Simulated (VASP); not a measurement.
**AlNi2: single point with PBE**

AlNi2:

```
Al Ni
1.0
     3.86803   -2.18138    0.00000
     3.86803    2.18138    0.00000
     0.00000    0.00000    4.15716
Al Ni
2 4
Direct
  0.19628 0.80372 0.25000
  0.80372 0.19628 0.75000
  0.50983 0.15405 0.25000
  0.84595 0.49017 0.25000
  0.15405 0.50983 0.75000
  0.49017 0.84595 0.75000
```

```
Program             : VASP 6.6.1
Task                : single point
Functional          : PBE
Potentials or basis : VASP PAW PBE potentials, release 64 (Al, Ni)
Cutoff              : 520 eV
k mesh              : 10 × 10 × 10
Occupations         : gaussian, width 0.1 eV
Spin                : no spin polarisation
```

```
Pressure               : 0.1 GPa
Largest force          : 0.013 eV/Å
Band gap on the k mesh : zero (bands 23 and 24 overlap by 2.89 eV)
```

Forces on the atoms (eV/Å):
```
Al   0.000 -0.005  0.000
Al   0.000  0.005  0.000
Ni   0.008 -0.011  0.000
Ni  -0.008 -0.011  0.000
Ni   0.008  0.011  0.000
Ni  -0.008  0.011  0.000
```

Stress tensor (GPa, compression positive):
```
-0.01  0.00  0.00
 0.00  0.06  0.00
 0.00  0.00  0.19
```

Levels at points of the mesh, in eV from the Fermi level:
```
           k point  band 20  band 21  band 22  band 23  band 24  band 25  band 26  band 27
(0.00, 0.00, 0.00)    -0.74    -0.59    -0.34     1.41     1.63     1.95     2.41     2.89
(0.50, 0.00, 0.00)    -0.68    -0.62    -0.59    -0.23     0.86     2.46     2.56     3.24
(0.50, 0.50, 0.00)    -0.70    -0.46    -0.22    -0.02     0.81     1.91     2.68     2.69
(0.00, 0.00, 0.50)    -1.10    -0.37    -0.37     2.54     2.54     3.14     3.14     3.65
(0.50, 0.00, 0.50)    -0.82    -0.55    -0.55    -0.19    -0.19    -0.16    -0.16     3.80
(0.50, 0.50, 0.50)    -0.69    -0.62    -0.62    -0.35    -0.35     0.37     0.37     3.62
```

It took 3.6 min on 1 thread of Intel(R) Xeon(R) 6975P-C (Granite Rapids) (shared host), peak memory 0.43 GiB.

Spin polarisation is off, so any magnetic state and its effect on volume and gap are missing.
